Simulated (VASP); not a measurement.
# Fe: single point with PBE

Fe:

```
CELL_PARAMETERS angstrom
2.43416 0.00000 0.00000
-1.21708 2.10804 0.00000
0.00000 0.00000 3.84193
ATOMIC_POSITIONS crystal
Fe 0.33333 0.66667 0.25000
Fe 0.66667 0.33333 0.75000
```

This isn't the form of Fe at room conditions, which is bcc.

```
Program             : VASP 6.6.1
Task                : single point
Functional          : PBE
Potentials or basis : VASP PAW PBE potentials, release 64 (Fe)
Cutoff              : 520 eV
k mesh              : 17 × 17 × 10
Occupations         : fermi-dirac, width 0.08 eV
Spin                : no spin polarisation
```

| Item | Value |
| --- | --- |
| Pressure | 10.1 GPa |
| Band gap on the k mesh | zero (bands 8 and 9 overlap by 1.91 eV) |

Stress tensor (GPa, compression positive):
```
 9.77  0.00  0.00
 0.00  9.77  0.00
 0.00  0.00 10.91
```

Levels at points of the mesh, in eV from the Fermi level:
| k point | band 6 | band 7 | band 8 | band 9 | band 10 | band 11 |
| --- | --- | --- | --- | --- | --- | --- |
| (0.00, 0.00, 0.00) | -1.24 | -1.24 | -0.90 | -0.90 | 0.57 | 0.74 |
| (0.00, 0.00, 0.50) | -1.86 | -1.86 | -1.86 | 0.34 | 0.34 | 0.34 |

Run time: 76 s on 1 thread of AMD EPYC 7R13 (shared host), peak memory 0.14 GiB.

Caveat: the cell stands under pressure; the run has no spin polarisation. Spin polarisation is off, so any magnetic state and its effect on volume and gap are missing.
